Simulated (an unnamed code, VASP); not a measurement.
## YN: VASP beside the unnamed code

```
CELL_PARAMETERS angstrom
0.00000 2.64799 2.64799
2.64799 0.00000 2.64799
2.64799 2.64799 0.00000
ATOMIC_POSITIONS crystal
Y 0.00000 0.00000 0.00000
N 0.75000 0.75000 0.75000
```

Alike in both runs: task single point; functional PBE; k mesh 6 × 6 × 6; no spin polarisation.

|  | VASP | unnamed code |
| --- | --- | --- |
| version | VASP 6.6.1 | unnamed code |
| potentials or method | VASP PAW PBE potentials, release 64 (Y_sv, N), cutoff 600 eV | scalar-relativistic, plane waves, PAW |
| occupations | tetrahedron | tetrahedron-uncorrected |
| valence electrons in the cell | 16 | 16 |

|  | VASP | unnamed code | unnamed code less VASP |
| --- | --- | --- | --- |
| gap on the k mesh at the Fermi level (eV) | 2.03 | 2.04 | +0.014 |
| least direct gap on the mesh (eV) | 2.23 | 2.23 | +0.003 |
| pressure (GPa) | -1.3 | -1.1 | +0.23 |

The unnamed code's warnings: band table not solved further.

Time and hardware:

|  | VASP | unnamed code |
| --- | --- | --- |
| wall time | not given | 1.9 s |
| run on | 1 core | 1 thread |
| processor | AMD EPYC 7R43 (Zen 3) | not recorded |
| launch command | `mpirun -np 1 vasp_std > vasp.out` | `dft run input.yaml --threads 1 --pin off --max-ram 1331MiB --backend cpu --events-out ev --progress --plain --runs-dir out` |

Each time is that of a single run on a host shared with other jobs, which can slow it. A run may also have computed things that aren't shown. The unnamed code was a development build.
